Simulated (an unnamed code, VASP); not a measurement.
**Ta in VASP and in the unnamed code**

```
Ta
1.0
     2.81819    0.00000    0.00000
    -0.93940    2.65701    0.00000
     0.00000    0.00000   20.60210
Ta
3
Direct
  0.00000 0.00000 0.39182
  0.50000 0.50000 0.50000
  0.00000 0.00000 0.60818
```

Alike in both runs: functional LDA; k mesh 15 × 15 × 1; occupations fermi-dirac, width 0.1 eV; no spin polarisation.

The unnamed code relaxed the structure, and its values are those at the end. VASP's run is a single point on that final structure, the one shown.

|  | VASP | unnamed code |
| --- | --- | --- |
| version | VASP 6.6.1 | unnamed code |
| potentials or method | VASP PAW LDA potentials, release 64 (Ta_pv), cutoff 520 eV | all-electron LAPW, scalar-relativistic |

```tsv
	VASP	unnamed code	unnamed code less VASP
rms of the force components (eV/Å)	0.025	0.000	-0.0246
```

LDA's correlation is that of Perdew and Zunger in VASP and of Perdew and Wang (1992) in the unnamed code. The unnamed code ran all-electron here, and VASP with PAW potentials.

Neither program's run includes spin-orbit coupling.

Run times:

|  | VASP | unnamed code |
| --- | --- | --- |
| wall time | not given | 261 s |
| run on | 1 core | 1 thread |
| processor | Intel Xeon Platinum 8259CL (Skylake/Cascade Lake) | Intel Xeon 6975P-C (Granite Rapids) |
| launch command | `mpirun -np 1 vasp_std > vasp.out` | `dft run input.yaml --threads 1 --pin off --max-ram 3584MiB --backend cpu --events-out ev --progress --plain --runs-dir out` |

Each time is that of a single run on a host shared with other jobs, which can slow it. The unnamed code's time covers its whole relaxation, of 2 steps. The unnamed code was a development build.
